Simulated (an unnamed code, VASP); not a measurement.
## AlP: VASP beside the unnamed code

```
P Al
1.0
     0.00000    2.66986    2.66986
     2.66986    0.00000    2.66986
     2.66986    2.66986    0.00000
P Al
1 1
Direct
  0.75000 0.75000 0.75000
  0.00000 0.00000 0.00000
```

Alike in both runs: task single point; functional LDA; k mesh 8 × 8 × 8; occupations fermi-dirac, width 0.05 eV; no spin polarisation.

```csv
,VASP,unnamed code
version,VASP 6.6.1,unnamed code
potentials or method,"VASP PAW LDA potentials, release 64 (P, Al)",unnamed-code PAW
plane-wave cutoff (eV),500,420
valence electrons in the cell,8,8
```

|  | VASP | unnamed code | unnamed code less VASP |
| --- | --- | --- | --- |
| gap on the k mesh at the Fermi level (eV) | 1.31 | 1.31 | +0.007 |
| least direct gap on the mesh (eV) | 3.57 | 3.57 | +0.001 |
| pressure (GPa) | 5.3 | 5.3 | -0.07 |

LDA's correlation is that of Perdew and Zunger in VASP and of Perdew and Wang (1992) in the unnamed code.

How long it took:

|  | VASP | unnamed code |
| --- | --- | --- |
| wall time | not given | 0.85 s |
| run on | 1 core | 1 thread |
| processor | Intel Xeon Platinum 8375C (Ice Lake) | Intel Xeon at 2.3 GHz |
| launch command | `mpirun -np 1 vasp_std > vasp.out` | `dft run input.yaml --threads 1 --pin off --max-ram 3584MiB --backend cpu --events-out ev --progress --plain --runs-dir out` |

Each run was timed once on a shared host, so it is rough. A time includes anything else that the run computed. The unnamed code was a development build.
